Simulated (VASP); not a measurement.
# IrO2 (P4_2/mnm) in VASP: further runs, part 2 of 2

VASP 6.6.1.

## (4) Electric field gradients, PBEsol (10.40 Å³/atom)

This run uses another cell than the first one, of 10.40 Å³/atom.

INCAR reads:

```
SYSTEM = IrO2
ALGO     = Normal         ! electronic algorithm
EDIFF    = 1E-8           ! SCF threshold, eV
ENCUT    = 520            ! plane-wave cutoff, eV
GGA      = PS             ! functional
GGA_COMPAT= .FALSE.      
ISIF     = 2              ! what is computed and relaxed
ISMEAR   = -1             ! smearing method
LASPH    = .TRUE.         ! aspherical terms in the spheres
LCHARG   = .FALSE.        ! write CHGCAR
LEFG     = .TRUE.       
LREAL    = .FALSE.        ! projectors in reciprocal space
LWAVE    = .FALSE.        ! write WAVECAR
NBANDS   = 30             ! bands
NELM     = 120            ! most SCF steps
PREC     = Accurate       ! precision mode
SIGMA    = 0.05           ! smearing width, eV
```

KPOINTS reads:

```
k-points
0
G
  8 8 11
  0 0 0
```

POSCAR reads:

```
IrO2
1.0
    4.4688044593      0.0000000000      0.0000000000
    0.0000000000      4.4688044593      0.0000000000
    0.0000000000      0.0000000000      3.1248852698
Ir O
2 4
Direct
    0.0000000000      0.0000000000      0.0000000000
    0.5000000000      0.5000000000      0.5000000000
    0.3110000000      0.3110000000      0.0000000000
    0.1890000000      0.8110000000      0.5000000000
    0.6890000000      0.6890000000      0.0000000000
    0.8110000000      0.1890000000      0.5000000000
```

Potentials or basis: VASP PAW PBE potentials, release 64 (Ir, O).

Command:

```console
$ cat potpaw_PBE.64/Ir/POTCAR potpaw_PBE.64/O/POTCAR > POTCAR
$ mpirun -np 1 vasp_std > vasp.out
```

OUTCAR:

```text
SYSTEM = IrO2
   EDIFF = 1E-8
   ENCUT = 520
   GGA = PS
   ISIF = 2
   ISMEAR = -1
   LASPH = .TRUE.
   LREAL = .FALSE.
   NELM = 120
   PREC = Accurate

 ion  position               nearest neighbor table
   1  0.000  0.000  0.000-   3 1.97   5 1.97   4 1.97   6 1.97   4 1.97   6 1.97
   2  0.500  0.500  0.500-   4 1.97   6 1.97   5 1.97   3 1.97   3 1.97   5 1.97
   3  0.311  0.311  0.000-   1 1.97   2 1.97   2 1.97
   4  0.189  0.811  0.500-   2 1.97   1 1.97   1 1.97
   5  0.689  0.689  0.000-   1 1.97   2 1.97   2 1.97
   6  0.811  0.189  0.500-   2 1.97   1 1.97   1 1.97

  LATTYP: Found a simple tetragonal cell.
 ALAT       =     4.4688044593
 C/A-ratio  =     0.6992665037

[... 1033 lines left out ...]
   3     -19.076   -19.076    38.152    74.775     0.000     0.000
   4     -19.076   -19.076    38.152   -74.775     0.000     0.000
   5     -19.076   -19.076    38.152    74.775     0.000     0.000
   6     -19.076   -19.076    38.152   -74.775    -0.000    -0.000
---------------------------------------------------------------------

 Electric field gradients after diagonalization (V/A^2)
 (convention: |V_zz| > |V_xx| > |V_yy|)
----------------------------------------------------------------------
 ion       V_xx      V_yy      V_zz     asymmetry (V_yy - V_xx)/ V_zz
----------------------------------------------------------------------
   1     190.811    63.232  -254.044       0.502
   2     190.811    63.232  -254.044       0.502
   3      55.699    38.152   -93.851       0.187
   4      55.699    38.152   -93.851       0.187
   5      55.699    38.152   -93.851       0.187
   6      55.699    38.152   -93.851       0.187
----------------------------------------------------------------------

           NMR quadrupolar parameters

 Cq : quadrupolar parameter    Cq=e*Q*V_zz/h
 eta: asymmetry parameters     (V_yy - V_xx)/ V_zz
 Q  : nuclear electric quadrupole moment in mb (millibarn)
----------------------------------------------------------------------
 ion       Cq(MHz)       eta       Q (mb)
----------------------------------------------------------------------
   1      -0.614       0.502       1.000
   2      -0.614       0.502       1.000
   3      -0.227       0.187       1.000
   4      -0.227       0.187       1.000
   5      -0.227       0.187       1.000
   6      -0.227       0.187       1.000
----------------------------------------------------------------------
```

Wall time 3.8 min (1 thread of Intel Xeon 8259CL, shared host); peak memory 0.28 GiB.

What came out:

```
Free energy                             : -45.5072 eV
Pressure                                : 7.6 GPa
Largest force                           : 0.672 eV/Å
Band gap on the k mesh                  : zero (bands 21 and 22 overlap by 1.26 eV)
Largest electric field gradient by atom : Ir -254.0; O -93.9 V/Å²
```

Forces on the atoms (eV/Å):
```
Ir   0.000  0.000  0.000
Ir   0.000  0.000  0.000
O   -0.475 -0.475  0.000
O    0.475 -0.475  0.000
O    0.475  0.475  0.000
O   -0.475  0.475  0.000
```

Levels at points of the mesh, in eV from the Fermi level:
```
           k point  band 18  band 19  band 20  band 21  band 22  band 23  band 24  band 25
(0.00, 0.00, 0.00)    -2.55    -2.55    -2.27    -2.24     0.76     1.29     4.17     4.45
(0.50, 0.00, 0.00)    -1.65    -1.43    -1.43    -0.29    -0.29     3.69     3.69     3.86
(0.50, 0.50, 0.00)    -2.58    -2.51    -2.51     0.21     0.21     2.57     2.57     4.44
```

Electric field gradients, principal values (V/Å²):
```
atom   least   middle  greatest (by size)
1 Ir  63.232  190.811            -254.044
2 Ir  63.232  190.811            -254.044
 3 O  38.152   55.699             -93.851
 4 O  38.152   55.699             -93.851
 5 O  38.152   55.699             -93.851
 6 O  38.152   55.699             -93.851
```

Caveat: the stress differs along the axes, from 4 to 15 GPa; without QUAD_EFG the Cq values of the log hold for a quadrupole moment of 1 mb, not for the nuclei; the PAW data sets were made with another functional, which shifts forces and pressure a little; spin-orbit coupling is left out, which moves the levels of the heavy elements.

## (5) Electric field gradients, PBEsol (10.40 Å³/atom)

This run uses another cell than the first one, of 10.40 Å³/atom.

INCAR reads:

```
PREC = Accurate ; ENCUT = 520
EDIFF = 1E-8 ; ISMEAR = -1
SIGMA = 0.05 ; LREAL = False
LASPH = True ; NELM = 120
ALGO = Normal ; ISIF = 2
LWAVE = False ; LCHARG = False
GGA = PS ; LEFG = True
NBANDS = 30 ; GGA_COMPAT = False
```

KPOINTS reads:

```
regular mesh
0
Gamma
  8 8 11
```

POSCAR is that of step 4.

Potentials or basis: VASP PAW PBE potentials, release 64 (Ir, O).

Command:

```console
$ cat potpaw_PBE.64/Ir/POTCAR potpaw_PBE.64/O/POTCAR > POTCAR
$ mpirun -np 1 vasp_std > vasp.out
```

OUTCAR:

```text
PREC = Accurate
   ENCUT = 520
   EDIFF = 1E-8
   ISMEAR = -1
   LREAL = False
   LASPH = True
   NELM = 120
   ISIF = 2
   GGA = PS

 ion  position               nearest neighbor table
   1  0.000  0.000  0.000-   3 1.97   5 1.97   4 1.97   6 1.97   4 1.97   6 1.97
   2  0.500  0.500  0.500-   4 1.97   6 1.97   5 1.97   3 1.97   3 1.97   5 1.97
   3  0.311  0.311  0.000-   1 1.97   2 1.97   2 1.97
   4  0.189  0.811  0.500-   2 1.97   1 1.97   1 1.97
   5  0.689  0.689  0.000-   1 1.97   2 1.97   2 1.97
   6  0.811  0.189  0.500-   2 1.97   1 1.97   1 1.97

  LATTYP: Found a simple tetragonal cell.
 ALAT       =     4.4688044593
 C/A-ratio  =     0.6992665037

  Lattice vectors:

 A1 = (   4.4688044593,   0.0000000000,   0.0000000000)
 A2 = (   0.0000000000,   4.4688044593,   0.0000000000)
 A3 = (   0.0000000000,   0.0000000000,   3.1248852698)

Analysis of symmetry for initial positions (statically):
=====================================================================
 Subroutine PRICEL returns:
 Original cell was already a primitive cell.

 Routine SETGRP: Setting up the symmetry group for a
 simple tetragonal supercell.

[... 1005 lines left out ...]
    total drift:                                0.000000      0.000000     -0.000000

  FREE ENERGIE OF THE ION-ELECTRON SYSTEM (eV)
  ---------------------------------------------------
  free  energy   TOTEN  =       -45.5071915868 eV

  energy  without entropy=      -45.4846338385  energy(sigma->0) =      -45.49591271

 Electric field gradients (V/A^2)
---------------------------------------------------------------------
 ion       V_xx      V_yy      V_zz      V_xy      V_xz      V_yz
---------------------------------------------------------------------
   1     127.022   127.022  -254.044   -63.789     0.000    -0.000
   2     127.022   127.022  -254.044    63.789     0.000    -0.000
   3     -19.076   -19.076    38.152    74.775     0.000     0.000
   4     -19.076   -19.076    38.152   -74.775     0.000     0.000
   5     -19.076   -19.076    38.152    74.775     0.000     0.000
   6     -19.076   -19.076    38.152   -74.775    -0.000    -0.000
---------------------------------------------------------------------

 Electric field gradients after diagonalization (V/A^2)
 (convention: |V_zz| > |V_xx| > |V_yy|)
----------------------------------------------------------------------
 ion       V_xx      V_yy      V_zz     asymmetry (V_yy - V_xx)/ V_zz
----------------------------------------------------------------------
   1     190.811    63.232  -254.044       0.502
   2     190.811    63.232  -254.044       0.502
   3      55.699    38.152   -93.851       0.187
   4      55.699    38.152   -93.851       0.187
   5      55.699    38.152   -93.851       0.187
   6      55.699    38.152   -93.851       0.187
----------------------------------------------------------------------

           NMR quadrupolar parameters

 Cq : quadrupolar parameter    Cq=e*Q*V_zz/h
 eta: asymmetry parameters     (V_yy - V_xx)/ V_zz
 Q  : nuclear electric quadrupole moment in mb (millibarn)
----------------------------------------------------------------------
 ion       Cq(MHz)       eta       Q (mb)
----------------------------------------------------------------------
   1      -0.614       0.502       1.000
   2      -0.614       0.502       1.000
   3      -0.227       0.187       1.000
   4      -0.227       0.187       1.000
   5      -0.227       0.187       1.000
   6      -0.227       0.187       1.000
----------------------------------------------------------------------
```

OSZICAR:

```text
N       E                     dE             d eps       ncg     rms          rms(c)
DAV:   1     0.435126933028E+03    0.43513E+03   -0.21084E+04  5408   0.140E+03
DAV:   2    -0.115094645789E+02   -0.44664E+03   -0.42235E+03  5472   0.400E+02
DAV:   3    -0.515550010094E+02   -0.40046E+02   -0.38635E+02  6536   0.133E+02
DAV:   4    -0.527193330362E+02   -0.11643E+01   -0.11582E+01  6404   0.243E+01
DAV:   5    -0.527458152106E+02   -0.26482E-01   -0.26454E-01  6706   0.337E+00    0.517E+01
DAV:   6    -0.461369599276E+02    0.66089E+01   -0.24890E+01  8248   0.504E+01    0.223E+01
DAV:   7    -0.456405784361E+02    0.49638E+00   -0.33789E+00  8270   0.233E+01    0.155E+01
DAV:   8    -0.455130951482E+02    0.12748E+00   -0.42209E-01  8342   0.730E+00    0.715E-01
DAV:   9    -0.455086597014E+02    0.44354E-02   -0.29312E-02  5910   0.113E+00    0.344E-01
DAV:  10    -0.455073176440E+02    0.13421E-02   -0.85662E-03  6576   0.887E-01    0.310E-01
DAV:  11    -0.455071957764E+02    0.12187E-03   -0.52788E-04  8184   0.250E-01    0.804E-02
DAV:  12    -0.455071918655E+02    0.39109E-05   -0.45287E-05  6068   0.493E-02    0.795E-03
DAV:  13    -0.455071918407E+02    0.24845E-07   -0.36388E-06  7014   0.149E-02    0.436E-03
DAV:  14    -0.455071916205E+02    0.22016E-06   -0.32988E-07  7032   0.710E-03    0.126E-03
DAV:  15    -0.455071915825E+02    0.38019E-07   -0.44872E-08  5866   0.162E-03    0.269E-04
DAV:  16    -0.455071915868E+02   -0.43251E-08   -0.67167E-09  3498   0.110E-03
   1 F= -.45507192E+02 E0= -.45495913E+02  d E =-.225577E-01
```

stdout:

```text
POSCAR found type information on POSCAR IrO
 POSCAR found :  2 types and       6 ions
 scaLAPACK will be used
 -----------------------------------------------------------------------------
|                                                                             |
|                                                                             |
|     You enforced a specific xc type in the INCAR file but a different       |
|     I HOPE YOU KNOW WHAT YOU ARE DOING!                                     |
|                                                                             |
 -----------------------------------------------------------------------------

 LDA part: xc-table for (Slater+PW92), standard interpolation
 POSCAR, INCAR and KPOINTS ok, starting setup
 FFT: planning ... GRIDC
 FFT: planning ... GRID_SOFT
 FFT: planning ... GRID
 WAVECAR not read
 entering main loop
ion   1

ion   2

ion   3

ion   4

ion   5

ion   6
```

It took 3.8 min on 1 thread of Intel Xeon 8259CL, shared host; peak memory 0.28 GiB.

What came out:

```yaml
Free_energy: -45.5072 eV
Pressure: 7.6 GPa
Largest_force: 0.672 eV/Å
Band_gap_on_the_k_mesh: zero (bands 21 and 22 overlap by 1.26 eV)
Largest_electric_field_gradient_by_atom: Ir -254.0; O -93.9 V/Å²
```

Forces in eV/Å, atoms in the order of the input:
```
Ir   0.000  0.000  0.000
Ir   0.000  0.000  0.000
O   -0.475 -0.475  0.000
O    0.475 -0.475  0.000
O    0.475  0.475  0.000
O   -0.475  0.475  0.000
```

Stress tensor (GPa, compression positive):
```
 4.09  0.00  0.00
 0.00  4.09  0.00
 0.00  0.00 14.57
```

Levels at points of the mesh, in eV from the Fermi level:
```
           k point  band 19  band 20  band 21  band 22  band 23  band 24
(0.00, 0.00, 0.00)    -2.55    -2.27    -2.24     0.76     1.29     4.17
(0.50, 0.00, 0.00)    -1.43    -1.43    -0.29    -0.29     3.69     3.69
(0.50, 0.50, 0.00)    -2.51    -2.51     0.21     0.21     2.57     2.57
```

Electric field gradients, principal values (V/Å²):
```csv
atom,least,middle,greatest (by size)
1 Ir,63.232,190.811,-254.044
2 Ir,63.232,190.811,-254.044
3 O,38.152,55.699,-93.851
4 O,38.152,55.699,-93.851
5 O,38.152,55.699,-93.851
6 O,38.152,55.699,-93.851
```

Caveat: the stress differs along the axes, from 4 to 15 GPa; without QUAD_EFG the Cq values of the log hold for a quadrupole moment of 1 mb, not for the nuclei; the PAW data sets were made with another functional, which shifts forces and pressure a little; spin-orbit coupling is left out, which moves the levels of the heavy elements.
